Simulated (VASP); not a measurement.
Crystal: I.

```xyz
1
Lattice="0.0000 2.3656 3.9098 2.1922 0.0000 3.9098 2.1922 2.3656 0.0000" Properties=species:S:1:pos:R:3 pbc="T T T"
I     0.0000    0.0000    0.0000
```

* Program: VASP 6.6.1
* Task: relaxation of cell and atoms
* Functional: revPBE
* Dispersion: D4
* Potentials or basis: VASP PAW PBE potentials, release 64 (I)
* Cutoff: 600 eV
* k mesh: 9 × 9 × 9
* Occupations: fermi-dirac, width 0.05 eV
* Spin: no spin polarisation

At the start: pressure -1.1 GPa; volume 40.55 Å³/atom.

Q: How do energy, volume and symmetry change on relaxing?

A: Over 15 steps the energy falls by 21.6 meV/atom and the volume is 36.21 Å³/atom (-10.7 %); space group Fmmm (No. 69, to 0.1 Å) before and after.

The path:
| step | energy change (eV) | largest force (eV/Å) | pressure (GPa) | volume (Å³) |
| --- | --- | --- | --- | --- |
| 1 | 0.0000 | 0.0000 | -1.14 | 40.55 |
| 2 | -0.0077 | 0.0000 | -0.17 | 38.88 |
| 3 | -0.0081 | 0.0000 | 0.08 | 38.46 |
| 4 | -0.0147 | 0.0000 | 0.13 | 37.62 |
| 5 | -0.0201 | 0.0000 | 0.32 | 35.75 |
| 6 | -0.0203 | 0.0000 | 0.26 | 36.09 |
| 7 | -0.0203 | 0.0000 | 0.29 | 36.04 |
| 8 | -0.0206 | 0.0000 | -0.20 | 36.53 |
| 9 | -0.0207 | 0.0000 | -0.03 | 36.35 |
| 10 | -0.0208 | 0.0000 | -0.03 | 36.36 |
| 11 | -0.0212 | 0.0000 | -0.02 | 36.39 |
| 12 | -0.0214 | 0.0000 | -0.01 | 36.44 |
| 13 | -0.0215 | 0.0000 | -0.16 | 36.43 |
| 14 | -0.0215 | 0.0000 | -0.12 | 36.43 |
| 15 | -0.0216 | 0.0000 | 0.02 | 36.21 |

Final structure:
```cif
data_structure
_symmetry_space_group_name_H-M 'P 1'
_symmetry_Int_Tables_number 1
_cell_length_a 4.2211
_cell_length_b 4.1994
_cell_length_c 3.1924
_cell_angle_alpha 68.081
_cell_angle_beta 67.362
_cell_angle_gamma 44.557
_cell_volume 36.21
loop_
_atom_site_label
_atom_site_type_symbol
_atom_site_fract_x
_atom_site_fract_y
_atom_site_fract_z
_atom_site_occupancy
I1 I 0.00000 0.00000 0.00000 1
```

Caveat: the PAW data sets were made with another functional, which shifts forces and pressure a little; an odd number of electrons without spin polarisation forces a metal; a magnetic or distorted state may lie lower.

Time and hardware: the revPBE+D4 cell relaxation behind this took 3.5 min of wall time on one MPI rank of Intel Xeon Platinum 8488C (Sapphire Rapids). Command: `mpirun -np 1 vasp_std > vasp.out`. The host was shared, so the time is rough.
